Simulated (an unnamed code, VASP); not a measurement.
# BeH: VASP beside the unnamed code

The input INCAR:

```
SYSTEM = BeH
PREC = Accurate
ENCUT = 600
EDIFF = 1E-7
ISMEAR = 0
SIGMA = 0.1
LREAL = .FALSE.
LASPH = .TRUE.
NELM = 60
ALGO = Normal
ISIF = 3
LWAVE = .FALSE.
LCHARG = .FALSE.
GGA = PE
IBRION = 2
NSW = 90
EDIFFG = -0.04
```

KPOINTS

```
regular mesh
0
G
  8 8 8
  0 0 0
```

Contents of POSCAR:

```
BeH
1.0
    0.0000000000      1.9682323912      1.9682323912
    1.9682323912      0.0000000000      1.9682323912
    1.9682323912      1.9682323912      0.0000000000
Be H
1 1
Direct
    0.0000000000      0.0000000000      0.0000000000
    0.7500000000      0.7500000000      0.7500000000
```

Input for the unnamed code:

```yaml
crystal:
  lattice:
    - [0.0, 1.9682323912, 1.9682323912]
    - [1.9682323912, 0.0, 1.9682323912]
    - [1.9682323912, 1.9682323912, 0.0]
  atoms:
    - { symbol: Be, position: [0.0, 0.0, 0.0] }
    - { symbol: H, position: [0.75, 0.75, 0.75] }
basis:
  ecutwfc: 420
kpoints:
  mp_grid: { grid: [8, 8, 8] }
hamiltonian:
  xc: pbe
scf:
  occupations: { method: gaussian, width: 0.1 }
  lower_state_search: "off"
output:
  forces: true
  stress: true
  eigenvalues: true
relax:
  adjacent_minimum: "off"
  f_tol: 0.04
  max_steps: 70
  cell: { stress_tol: 0.4 }
```

Alike in both runs: task relaxation of cell and atoms; functional PBE; k mesh 8 × 8 × 8; occupations gaussian, width 0.1 eV; no spin polarisation.

|  | VASP | unnamed code |
| --- | --- | --- |
| version | VASP 6.6.1 | unnamed code |
| potentials or method | VASP PAW PBE potentials, release 64 (Be, H), cutoff 600 eV | scalar-relativistic, plane waves, PAW |
| valence electrons in the cell | 3 | 3 |

```csv
,VASP,unnamed code,unnamed code less VASP
"gap on the k mesh at the Fermi level, each at its own relaxed structure (eV)",none,none,-
relaxed volume (Å³/atom),6.11,6.13,+0.019
relaxed length of the cell vector where the two differ most in proportion (Å),2.585,2.588,+0.0027
```

A gap of «none» marks a metal or a gap that the smearing closes.

Noted on VASP's run: the volume moved by over 15 %.

How long it took:

|  | VASP | unnamed code |
| --- | --- | --- |
| wall time | not given | 1.5 s |
| run on | 1 core | 1 thread |
| processor | AMD EPYC 9R45 (Zen 5) | Intel Xeon 6975P-C (Granite Rapids) |
| launch command | `mpirun -np 1 vasp_std > vasp.out` | `dft run input.yaml --threads 1 --pin off --max-ram 2560MiB --backend cpu --events-out ev --progress --plain --runs-dir out` |

Each run was timed once on a host shared with other jobs, which can slow it. The unnamed code's time covers its whole relaxation, of 5 steps. The unnamed code was a development build. These times show the scale of the cost.
